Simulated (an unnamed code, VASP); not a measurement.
N in VASP and in the unnamed code

```
N
1.0
     3.80933    0.00000    0.00000
    -1.90466    3.29898    0.00000
     0.00000    0.00000    7.46559
N
4
Direct
  0.33333 0.66667 0.32381
  0.33333 0.66667 0.17619
  0.66667 0.33333 0.82381
  0.66667 0.33333 0.67619
```

Alike in both runs: task relaxation of cell and atoms; functional PBE; dispersion D3(BJ); k mesh 6 × 6 × 4; occupations gaussian, width 0.02 eV; no spin polarisation.

|  | VASP | unnamed code |
| --- | --- | --- |
| version | VASP 6.6.1 | unnamed code |
| potentials or method | VASP PAW PBE potentials, release 64 (N) | scalar-relativistic, plane waves, PAW |
| plane-wave cutoff (eV) | 600 | 420 |
| valence electrons in the cell | 20 | 20 |

```csv
,VASP,unnamed code,unnamed code less VASP
"gap on the k mesh at the Fermi level, each at its own relaxed structure (eV)",6.80,7.12,+0.321
relaxed volume (Å³/atom),21.87,23.45,+1.581
relaxed length of the cell vector where the two differ most in proportion (Å),7.281,7.466,+0.1842
```

One of these differences is far larger than is usual between the two programs; its cause wasn't traced.

Noted on VASP's run: the standard files for N, O and F lose accuracy on very short bonds.

Cost of the runs:

- unnamed code: 1.7 s of wall time on 2 threads of an Arm Neoverse V2, started by `dft run input.yaml --threads 2 --pin off --max-ram 5120MiB --backend cpu --events-out ev --progress --plain --runs-dir out`.

Each time is that of a single run on a host shared with other jobs, which can slow it. The unnamed code's time covers its whole relaxation, of 2 steps. The unnamed code was a development build.
